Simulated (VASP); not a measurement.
Write the native input for VASP 6.6.1 that does the following.

```yaml
Task: single point
Functional: PBEsol
Potentials_or_basis: VASP PAW PBE potentials, release 64 (Ca_sv, F)
Cutoff: 600 eV
k_mesh: 8 × 8 × 8
Occupations: fermi-dirac, width 0.05 eV
Spin: no spin polarisation
Dipole_correction: no
Further_INCAR_settings: ALGO = Normal; EDIFF = 1e-06; NBANDS = 19
```

The structure of CaF2 lies in POSCAR:

```
CaF2
1.0
    0.0000000000      2.7126705887      2.7126705887
    2.7126705887      0.0000000000      2.7126705887
    2.7126705887      2.7126705887      0.0000000000
Ca F
1 2
Direct
    0.0000000000      0.0000000000      0.0000000000
    0.7500000000      0.7500000000      0.7500000000
    0.2500000000      0.2500000000      0.2500000000
```

One way to write it, as run:

INCAR

```
SYSTEM = CaF2
ALGO = Normal
EDIFF = 1E-6
ENCUT = 600
GGA = PS
GGA_COMPAT = .FALSE.
ISIF = 2
ISMEAR = -1
LASPH = .TRUE.
LCHARG = .TRUE.
LELF = .TRUE.
LREAL = .FALSE.
LVHAR = .TRUE.
LWAVE = .FALSE.
NBANDS = 19
NELM = 120
PREC = Accurate
SIGMA = 0.05
```

KPOINTS

```
k-points
0
G
  8 8 8
  0 0 0
```

Potentials or basis: VASP PAW PBE potentials, release 64 (Ca_sv, F).

Launch:

```sh
$ cat potpaw_PBE.64/Ca_sv/POTCAR potpaw_PBE.64/F/POTCAR > POTCAR
$ mpirun -np 1 vasp_std > vasp.out
```

It gave:

| Property | Result |
| --- | --- |
| Pressure | 0.0 GPa |
| Band gap on the k mesh | 7.21 eV (least direct gap 7.47 eV) |

Caveat: the PAW data sets were made with another functional, which shifts forces and pressure a little.

It took 39 s on 1 thread of Intel Xeon 8259CL, on a shared host, peak memory 0.19 GiB.
